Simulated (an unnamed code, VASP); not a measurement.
# Hf in VASP and in the unnamed code

```
CELL_PARAMETERS angstrom
0.00000 2.19000 2.19000
2.19000 0.00000 2.19000
2.19000 2.19000 0.00000
ATOMIC_POSITIONS crystal
Hf 0.00000 0.00000 0.00000
```

Change from the starting cell: volume scaled by 0.96, PAW files.

Alike in both runs: task electric field gradients; functional PBE; k mesh 13 × 13 × 13; occupations fermi-dirac, width 0.03 eV; no spin polarisation.

|  | VASP | unnamed code |
| --- | --- | --- |
| version | VASP 6.6.1 | unnamed code |
| potentials or method | VASP PAW PBE potentials, release 64 (Hf_pv) | PAW with the unnamed code's default frozen-core files, scalar-relativistic |
| plane-wave cutoff (eV) | 400 | 420 |
| valence electrons in the cell | 10 | 26 |

VASP gave:

| Quantity | Value |
| --- | --- |
| pressure (GPa) | 7.8 |

Problem. Estimate the unnamed code's values.

Solution. Pressure (GPa): 8.3.

With one functional, cell and mesh, what is left measures potentials, basis and numerics. VASP's potentials hold 10 valence electrons a cell and the unnamed code's 26, so a difference there can come from the potentials and not from the codes.

Neither program's run includes spin-orbit coupling.
